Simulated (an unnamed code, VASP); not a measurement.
**One calculation of SnH, two programs**

```
Sn H
1.0
     3.19990   -0.00528   -0.00572
    -0.00915   -5.16637    0.03154
    -0.02020    0.01217   -9.00589
Sn H
4 4
Cartesian
  -0.0036 -0.0022 -3.0017
  -0.0183 -2.5715 -7.4936
  3.1889 -2.5880 -1.4865
  3.1742 -5.1572 -5.9784
  1.6041 -0.0743 -0.3778
  1.5896 -2.8989 -4.6995
  1.5809 -2.2606 -4.2805
  1.5665 -5.0852 -8.6023
```

Alike in both runs: task single point; functional PBE; k mesh 6 × 4 × 4; occupations gaussian, width 0.2 eV; no spin polarisation.

|  | VASP | unnamed code |
| --- | --- | --- |
| version | VASP 6.6.1 | unnamed code |
| potentials or method | VASP PAW PBE potentials, release 64 (Sn_d, H) | scalar-relativistic, plane waves, PAW |
| plane-wave cutoff (eV) | 520 | 420 |
| valence electrons in the cell | 60 | 60 |

|  | VASP | unnamed code | unnamed code less VASP |
| --- | --- | --- | --- |
| gap on the k mesh at the Fermi level (eV) | none | none | - |
| pressure (GPa) | -0.1 | 0.0 | +0.11 |
| traceless stress, the component that is largest in VASP (GPa) | -0.45 | -0.44 | +0.009 |
| rms of the force components (eV/Å) | 0.025 | 0.023 | -0.0019 |

Atom by atom the forces differ by 0.003 eV/Å (rms over components). A gap of «none» marks a metal or a gap that the smearing closes.

Cost of the runs:

|  | VASP | unnamed code |
| --- | --- | --- |
| wall time | not given | 17 s |
| run on | 1 core | 1 thread |
| processor | AMD EPYC 9R45 (Zen 5) | Intel Xeon Platinum 8259CL (Skylake/Cascade Lake) |
| launch command | `mpirun -np 1 vasp_std > vasp.out` | `dft run input.yaml --threads 1 --pin off --max-ram 2560MiB --backend cpu --events-out ev --progress --plain --runs-dir out` |

Each time is that of a single run on a shared host, so it is rough. A time includes anything else that the run computed. The unnamed code was a development build.
